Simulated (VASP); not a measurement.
# GaN (R3m) in VASP: a series of runs, part 2 of 2

VASP 6.6.1. The steps go on from the part before.

**3. Single point, r2SCAN**

File POSCAR:

```
GaN
1.0
    0.8793620487      2.7637092959      2.7637092959
    2.7637092959      0.8793620487      2.7637092959
    2.7637092959      2.7637092959      0.8793620487
Ga N
1 1
Direct
    0.0000000000      0.0000000000      0.0000000000
    0.7500000000      0.7500000000      0.7500000000
```

File INCAR.step1:

```
SYSTEM = GaN
PREC = Accurate
ENCUT = 520
ISMEAR = 0
SIGMA = 0.05
LREAL = .FALSE.
LASPH = .TRUE.
NELM = 60
NBANDS = 16
GGA = PE
ALGO = Normal
EDIFF = 1E-4
LWAVE = .TRUE.
LCHARG = .FALSE.
```

File INCAR.step2:

```
SYSTEM = GaN
PREC = Accurate
ENCUT = 520
EDIFF = 1E-7
ISMEAR = 0
SIGMA = 0.05
LREAL = .FALSE.
LASPH = .TRUE.
NELM = 60
ALGO = Normal
ISIF = 2
LWAVE = .FALSE.
LCHARG = .TRUE.
METAGGA = R2SCAN
LMIXTAU = .TRUE.
LELF = .TRUE.
LVHAR = .TRUE.
NBANDS = 16
ISTART = 1
```

File KPOINTS:

```
regular mesh
0
G
  12 12 12
  0 0 0
```

Potentials or basis: VASP PAW PBE potentials, release 64 (Ga_d, N).

Started as:

```console
$ cat potpaw_PBE.64/Ga_d/POTCAR potpaw_PBE.64/N/POTCAR > POTCAR
$ cp INCAR.step1 INCAR
$ mpirun -np 1 vasp_std > vasp.out
$ cp INCAR.step2 INCAR
$ mpirun -np 1 vasp_std > vasp.out
```

OUTCAR:

```text
SYSTEM = GaN
   PREC = Accurate
   ENCUT = 520
   EDIFF = 1E-7
   ISMEAR = 0
   LREAL = .FALSE.
   LASPH = .TRUE.
   NELM = 60
   ISIF = 2
   METAGGA = R2SCAN
   ISTART = 1

 ion  position               nearest neighbor table
   1  0.000  0.000  0.000-   2 1.80   2 1.80   2 1.80
   2  0.750  0.750  0.750-   1 1.80   1 1.80   1 1.80

  LATTYP: Found a trigonal (rhomboedric) cell.
 ALAT       =     4.0061771999
 COS(alpha) =     0.7787610619

  Lattice vectors:

 A1 = (   0.8793620487,   2.7637092959,   2.7637092959)
 A2 = (   2.7637092959,   0.8793620487,   2.7637092959)
 A3 = (   2.7637092959,   2.7637092959,   0.8793620487)

Analysis of symmetry for initial positions (statically):
=====================================================================
 Subroutine PRICEL returns:
 Original cell was already a primitive cell.

 Routine SETGRP: Setting up the symmetry group for a
 trigonal (rhombohedral) supercell.

 Subroutine GETGRP returns: Found  6 space group operations
 (whereof  6 operations were pure point group operations)
 out of a pool of 12 trial point group operations.

The static configuration has the point symmetry C_3v.

Analysis of symmetry for dynamics (positions and initial velocities):
=====================================================================
 Subroutine PRICEL returns:
 Original cell was already a primitive cell.

 Routine SETGRP: Setting up the symmetry group for a
 trigonal (rhombohedral) supercell.

 Subroutine GETGRP returns: Found  6 space group operations
 (whereof  6 operations were pure point group operations)
 out of a pool of 12 trial point group operations.

The dynamic configuration has the point symmetry C_3v.

 Subroutine INISYM returns: Found  6 space group operations
 (whereof  6 operations are pure point group operations),
 and found     1 'primitive' translations
[... 105 lines left out ...]
   PSTRESS=    0.0 pullay stress
   NELECT =      18.0000    total number of electrons
   NUPDOWN=      -1.0000    fix difference up-down
   EMIN   =  10.00;   EMAX   =-10.00  energy-range for DOS
   EFERMI =   0.00;   METHOD = LEGACY
   ISMEAR =     0;   SIGMA  =   0.05  broadening in eV -4-tet -1-fermi 0-gaus
   EFERMI_NEDOS =   21; number of points for ismear=-14 and -15
   IALGO  =     38    algorithm
   IMIX   =      4    mixing-type and parameters
     AMIX     =   0.40;   BMIX     =  1.00
     AMIX_MAG =   1.60;   BMIX_MAG =  1.00
  volume/ion in A,a.u.               =      11.37        76.76
  Fermi-wavevector in a.u.,A,eV,Ry     =   1.514183  2.861391 31.194768  2.292751
  Thomas-Fermi vector in A             =   2.623875
   LORBIT       =      0    0 simple, 1 ext, 2 COOP (PROOUT), +10 PAW based schemes
   METAGGA = R2SCAN    functional components
   LHFCALC =     F    Hartree Fock is set to
   AEXX    =    0.0000 exact exchange contribution
   IVDW    =     0    specifies the selected vdW correction
   LEPSILON=     F    determine dielectric tensor
   LRPA    =     F    only Hartree local field effects (RPA)
 non-spin polarized calculation
 Gauss-broadening in eV      SIGMA  =   0.05
  energy-cutoff  :      520.00
  volume of cell :       22.75
 maximum number of plane-waves:       627
 NGX is ok and might be reduce to    30
   NGX = 15   NGY = 15   NGZ = 15

 number of electron      17.9999996 magnetization

 Free energy of the ion-electron system (eV)
  ---------------------------------------------------
  ext. energy  EPLUGINS =         0.00000000
  ---------------------------------------------------
  free energy    TOTEN  =       -18.15074213 eV

  energy without entropy =      -18.14905350  energy(sigma->0) =      -18.14989781

 E-fermi :   5.9314     XC(G=0): -12.5769

 val. band max:        5.9306611134   @ k =   0.4167   0.2500   0.2500
 cond. band min:       5.9397775863   @ k =   0.4167   0.3333   0.2500
 fundamental gap:      0.0091164730
 Fermi energy:         5.9313872311

 k-point     1 :       0.0000    0.0000    0.0000
  band No.  band energies     occupation
      1     -13.0493      2.00000
      2      -9.4903      2.00000
      3      -9.4903      2.00000
      4      -9.3066      2.00000
      5      -8.9748      2.00000
      6      -8.9748      2.00000
[... 433 lines left out ...]
      3      -9.2952      2.00000
      4      -8.9310      2.00000
      5      -8.8982      2.00000
      6      -6.5849      2.00000
[... 8 lines left out ...]
     15      24.7297      0.00000
     16      27.4280      0.00000

 [... further k-points ...]
[... 5 lines left out ...]
  --------------------------------------------------------------------------------------
  -------------------------------------------------------------------------------------
  Total        7.3433589      7.3433589      7.3433589     -5.0548154     -5.0548154     -5.0548154
  in kB      517.1822474    517.1822474    517.1822474   -356.0034063   -356.0034063   -356.0034063
  external PRESSURE =     517.1822474 kB  Pullay stress =       0.0000000 kB

 VOLUME and BASIS-vectors are now :
 -----------------------------------------------------------------------------
  energy-cutoff  :      520.00
  volume of cell :       22.75
      direct lattice vectors                 reciprocal lattice vectors
     0.879362049  2.763709296  2.763709296    -0.301763622  0.228924127  0.228924127
     2.763709296  0.879362049  2.763709296     0.228924127 -0.301763622  0.228924127
     2.763709296  2.763709296  0.879362049     0.228924127  0.228924127 -0.301763622

 POSITION                                       TOTAL-FORCE (eV/Angst)
 -----------------------------------------------------------------------------------
      0.00000      0.00000      0.00000        -0.621267     -0.621267     -0.621267
      4.80509      4.80509      4.80509         0.621267      0.621267      0.621267
 -----------------------------------------------------------------------------------
    total drift:                                0.003742      0.003742      0.003742

  FREE ENERGIE OF THE ION-ELECTRON SYSTEM (eV)
  ---------------------------------------------------
  free  energy   TOTEN  =       -18.1507421297 eV

  energy  without entropy=      -18.1490534976  energy(sigma->0) =      -18.14989781
```

OSZICAR.step1:

```text
N       E                     dE             d eps       ncg     rms          rms(c)
DAV:   1     0.863247441134E+02    0.86325E+02   -0.94821E+03  6768   0.205E+03
DAV:   2    -0.538281231302E+01   -0.91708E+02   -0.84240E+02  7064   0.336E+02
DAV:   3    -0.113577032595E+02   -0.59749E+01   -0.59417E+01  6760   0.725E+01
DAV:   4    -0.114302334795E+02   -0.72530E-01   -0.72523E-01  7640   0.853E+00
DAV:   5    -0.114312196786E+02   -0.98620E-03   -0.98619E-03  7040   0.891E-01    0.916E+00
DAV:   6    -0.865619736164E+01    0.27750E+01   -0.96019E+00  9152   0.558E+01    0.339E+00
DAV:   7    -0.858136163964E+01    0.74836E-01   -0.65645E-01  6512   0.122E+01    0.208E+00
DAV:   8    -0.856636495356E+01    0.14997E-01   -0.12771E-01  7120   0.312E+00    0.437E-01
DAV:   9    -0.856478604779E+01    0.15789E-02   -0.74579E-03  7952   0.154E+00    0.265E-01
DAV:  10    -0.856485752282E+01   -0.71475E-04   -0.13389E-03  7048   0.341E-01    0.314E-02
DAV:  11    -0.856483443019E+01    0.23093E-04   -0.67844E-05  4728   0.982E-02
   1 F= -.85648344E+01 E0= -.85639928E+01  d E =-.168319E-02
```

Run time: 5.6 min. Hardware: 1 thread of Intel Xeon Platinum 8488C (Sapphire Rapids), shared host; peak memory 0.22 GiB.

Results:

```yaml
Free_energy: -18.1507 eV
Pressure: 51.7 GPa
Largest_force: 1.076 eV/Å
Band_gap_on_the_k_mesh: zero (band 9 reaches 6.48 eV, above the bottom of band 10 at 5.43 eV)
```

Forces on the atoms (eV/Å):
```
Ga  -0.621 -0.621 -0.621
N    0.621  0.621  0.621
```

Stress tensor (GPa, compression positive):
```
 51.72 -35.60 -35.60
-35.60  51.72 -35.60
-35.60 -35.60  51.72
```

Caveat: the PAW data sets were made with another functional, which shifts forces and pressure a little.

**4. Single point, r2SCAN**

File POSCAR:

```
GaN
1.0
    0.1169054400      2.3088824399      2.3088824399
    2.3088824399      0.1169054400      2.3088824399
    2.3088824399      2.3088824399      0.1169054400
Ga N
1 1
Direct
    0.0000000000      0.0000000000      0.0000000000
    0.7500000000      0.7500000000      0.7500000000
```

File INCAR.step1:

```
ALGO     = Normal         # electronic algorithm
EDIFF    = 1E-4           # SCF threshold, eV
ENCUT    = 520            # plane-wave cutoff, eV
GGA      = PE             # functional
ISMEAR   = 0              # smearing method
LASPH    = True           # aspherical terms in the spheres
LCHARG   = False          # write CHGCAR
LREAL    = False          # projectors in reciprocal space
LWAVE    = True           # write WAVECAR
NBANDS   = 16             # bands
NELM     = 80             # most SCF steps
PREC     = Accurate       # precision mode
SIGMA    = 0.05           # smearing width, eV
```

File INCAR.step2:

```
ALGO     = Normal         # electronic algorithm
EDIFF    = 1E-6           # SCF threshold, eV
ENCUT    = 520            # plane-wave cutoff, eV
ISIF     = 2              # what is computed and relaxed
ISMEAR   = 0              # smearing method
ISTART   = 1            
LASPH    = True           # aspherical terms in the spheres
LCHARG   = False          # write CHGCAR
LMIXTAU  = True         
LREAL    = False          # projectors in reciprocal space
LWAVE    = False          # write WAVECAR
METAGGA  = R2SCAN         # meta-GGA
NBANDS   = 16             # bands
NELM     = 80             # most SCF steps
PREC     = Accurate       # precision mode
SIGMA    = 0.05           # smearing width, eV
```

File KPOINTS:

```
k-points
0
Gamma
  12 12 12
```

Started as:

```console
$ cat potpaw_PBE.64/Ga_d/POTCAR potpaw_PBE.64/N/POTCAR > POTCAR
$ cp INCAR.step1 INCAR
$ mpirun -np 1 vasp_std > vasp.out
$ cp INCAR.step2 INCAR
$ mpirun -np 1 vasp_std > vasp.out
```

Wall time 1.7 min (1 thread of Intel Xeon Platinum 8488C (Sapphire Rapids), shared host); peak memory 0.19 GiB.

The run converged. Its results:

```yaml
Free_energy: -21.7876 eV
Pressure: 2.6 GPa
Largest_force: 0.543 eV/Å
Band_gap_on_the_k_mesh: 1.87 eV, direct
```

Forces in eV/Å, atoms in the order of the input:
```
Ga  -0.313 -0.313 -0.313
N    0.313  0.313  0.313
```

Stress tensor (GPa, compression positive):
```
 2.60 -9.71 -9.71
-9.71  2.60 -9.71
-9.71 -9.71  2.60
```

Levels at points of the mesh, in eV from the valence-band top:
```tsv
k point	band 7	band 8	band 9	band 10	band 11	band 12
(0.00, 0.00, 0.00)	-0.38	0.00	0.00	1.87	9.90	11.60
(0.50, 0.00, 0.00)	-7.28	-1.27	-1.19	4.80	9.22	10.49
(0.50, 0.50, 0.00)	-6.37	-3.21	-2.61	3.56	7.29	12.26
(0.50, 0.50, 0.50)	-7.42	-0.77	-0.77	5.73	9.01	11.69
```

Caveat: the PAW data sets were made with another functional, which shifts forces and pressure a little.

**5. Overview**

| cell | gap on the mesh (eV) | pressure (GPa) | largest force (eV/Å) |
| --- | --- | --- | --- |
| a = 3.404 Å, angles 52.2°, 2 atoms | 0.85 | 9.8 | 0.67 |
| a = 4.006 Å, angles 38.9°, 2 atoms | none | 51.7 | 1.08 |
| a = 3.267 Å, angles 56.6°, 2 atoms | 1.87 | 2.6 | 0.54 |

Alike in all rows: task single point; level r2SCAN; potentials or basis VASP PAW PBE potentials, release 64 (Ga_d, N); no spin polarisation; k mesh 12 × 12 × 12; cutoff (eV) 520; smearing gaussian 0.05 eV.

Caveats: the PAW data sets were made with another functional, which shifts forces and pressure a little.

Total energies depend on the potentials used, so only differences within one code and one set of settings carry meaning.
